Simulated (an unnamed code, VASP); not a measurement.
## InP in VASP and in the unnamed code

```xyz
6
Lattice="4.2140 0.0000 0.0000 0.0000 5.9595 0.0000 0.0000 0.0000 20.2140" Properties=species:S:1:pos:R:3 pbc="T T T"
In    1.0535    0.7449    8.0000
In    3.1605    3.7247   10.1070
In    1.0535    0.7449   12.2140
P     3.1605    5.2145    8.0000
P     1.0535    2.2348   10.1070
P     3.1605    5.2145   12.2140
```

Alike in both runs: task relaxation of the atoms; functional PBE; k mesh 6 × 5 × 1; occupations fermi-dirac, width 0.02 eV; no spin polarisation.

```csv
,VASP,unnamed code
version,VASP 6.6.1,unnamed code
potentials or method,"VASP PAW PBE potentials, release 64 (In_d, P)","PAW with the unnamed code's default frozen-core files, scalar-relativistic"
plane-wave cutoff (eV),520,420
valence electrons in the cell,54,54
```

The unnamed code gave:

```
gap on the k mesh at the Fermi level, each at its own relaxed structure (eV) : 0.74
```

Question: Which values does VASP return?

Answer: gap on the k mesh at the Fermi level, each at its own relaxed structure (eV): 0.73.

The unnamed code's warnings: stress scf threshold loose.

Time and hardware:

- unnamed code: 44 s of wall time on 2 threads of an Intel Xeon Platinum 8488C (Sapphire Rapids), started by `dft run input.yaml --threads 2 --pin off --max-ram 4096MiB --backend cpu --events-out ev --progress --plain --runs-dir out`.

Each run was timed once on a host shared with other jobs, which can slow it. The unnamed code's time covers its whole relaxation, of 6 steps. The unnamed code was a development build.
